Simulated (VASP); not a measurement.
Crystal: SrCl2.

```xyz
3
Lattice="0.0000 3.4977 3.4977 3.4977 0.0000 3.4977 3.4977 3.4977 0.0000" Properties=species:S:1:pos:R:3 pbc="T T T"
Sr    0.0000    0.0000    0.0000
Cl    1.7488    1.7488    1.7488
Cl    5.2465    5.2465    5.2465
```

Base run:

* Program: VASP 6.6.1
* Functional: HSE06
* Potentials or basis: VASP PAW PBE potentials, release 64 (Sr_sv, Cl)
* Cutoff: 520 eV
* k mesh: 4 × 4 × 4
* Occupations: gaussian, width 0.01 eV
* Spin: no spin polarisation

Its results: band gap on the k mesh 6.58 eV (least direct gap 6.82 eV); pressure 0.3 GPa.

**Question.** The run is repeated on the same cell with these changes: functional from HSE06 to r2SCAN; k mesh from 4 × 4 × 4 to 6 × 6 × 6. What comes out?

**Answer.** Band gap on the k mesh 5.94 eV (least direct gap 5.99 eV); pressure 0.0 GPa.

Several settings changed at once.

Caveats: the PAW data sets were made with another functional, which shifts forces and pressure a little.

A k mesh can miss the band edges.

Wall time of the runs with 3 atoms in the input: r2SCAN single point, 1.7 min; HSE06 single point, 18 min. They ran on one MPI rank of AMD EPYC 7R13. Launch command: `mpirun -np 1 vasp_std > vasp.out`. This isn't a like-for-like benchmark. The hosts were shared, so the times are rough.
